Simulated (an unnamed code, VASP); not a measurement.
**Two plane-wave programs on Ba2TeS**

```xyz
4
Lattice="4.8898 0.0000 0.0000 0.0000 4.8898 0.0000 0.0000 0.0000 6.9221" Properties=species:S:1:pos:R:3 pbc="T T T"
S     0.0000    0.0000    0.0000
Ba    0.0000    0.0000    3.4610
Ba    2.4449    2.4449    0.0000
Te    2.4449    2.4449    3.4610
```

Alike in both runs: task single point; functional PBE; k mesh 4 × 4 × 4; no spin polarisation.

```csv
,VASP,unnamed code
version,VASP 6.6.1,unnamed code
potentials or method,"VASP PAW PBE potentials, release 64 (S, Ba_sv, Te)","plane waves, PAW"
plane-wave cutoff (eV),520,420
occupations,"gaussian, width 0.01 eV",fixed
valence electrons in the cell,32,42
```

```tsv
	VASP	unnamed code	unnamed code less VASP
gap on the k mesh at the Fermi level (eV)	1.81	1.89	+0.076
pressure (GPa)	-1.4	-1.7	-0.31
```

VASP's potentials hold 32 valence electrons a cell and the unnamed code's 42, so a difference there can come from the potentials and not from the codes.

Spin-orbit coupling is off throughout.

Run times:

- unnamed code: 4.7 s of wall time on 2 threads of an Arm Neoverse N1, started by `dft run input.yaml --threads 2 --pin off --max-ram 2764MiB --backend cpu --events-out ev --progress --plain --runs-dir out`.

Each run was timed once on a shared host, so it is rough. A run may also have computed things that aren't shown. The unnamed code was a development build. These times show the scale of the cost.
